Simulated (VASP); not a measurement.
# O: single point with PBEsol

Crystal: O.

```xyz
2
Lattice="0.0000 1.7222 4.1178 1.7281 0.0000 4.1178 1.7281 1.7222 0.0000" Properties=species:S:1:pos:R:3 pbc="T T T"
O     1.7281    1.7222    0.5560
O     1.7281    1.7222    7.6796
```

| Property | Result |
| --- | --- |
| Program | VASP 6.6.1 |
| Task | single point |
| Functional | PBEsol |
| Potentials or basis | VASP PAW PBE potentials, release 64 (O) |
| Cutoff | 600 eV |
| k mesh | 22 × 22 × 22 |
| Occupations | gaussian, width 0.15 eV |
| Spin | no spin polarisation |
| Dipole correction | no |
| Further INCAR settings | ALGO = Normal; EDIFF = 1e-06; NBANDS = 13 |

```
Pressure               : 27.7 GPa
Largest force          : 12.995 eV/Å
Band gap on the k mesh : zero (bands 6 and 7 overlap by 2.31 eV)
```

Forces on the atoms (eV/Å):
```
O     0.000   0.000  12.995
O     0.000   0.000 -12.995
```

Stress tensor (GPa, compression positive):
```
-5.54  0.00  0.00
 0.00 -5.48  0.00
 0.00  0.00 94.01
```

Levels at points of the mesh, in eV from the Fermi level:
| k point | band 4 | band 5 | band 6 | band 7 | band 8 | band 9 |
| --- | --- | --- | --- | --- | --- | --- |
| (0.00, 0.00, 0.00) | -7.46 | -7.45 | 1.29 | 1.29 | 8.10 | 10.11 |
| (0.50, 0.00, 0.00) | -8.27 | -7.11 | -1.81 | 1.60 | 10.54 | 13.18 |
| (0.50, 0.50, 0.00) | -7.47 | -7.46 | 1.34 | 1.35 | 6.51 | 9.03 |
| (0.50, 0.00, 0.50) | -10.13 | -7.51 | -1.09 | -0.86 | 9.86 | 13.35 |
| (0.00, 0.50, 0.50) | -10.12 | -7.51 | -1.07 | -0.88 | 9.86 | 13.37 |

Wall time 14 min on 1 thread of Oxide Virtual Turin-like Processor (shared host), peak memory 0.49 GiB.

Caveat: the standard files for N, O and F lose accuracy on very short bonds; spin is off for a triplet molecule; the stress differs along the axes, from -6 to 94 GPa; this functional lacks dispersion, which holds the molecules together, so the pressure and a relaxed volume are unreliable; the PAW data sets were made with another functional, which shifts forces and pressure a little.
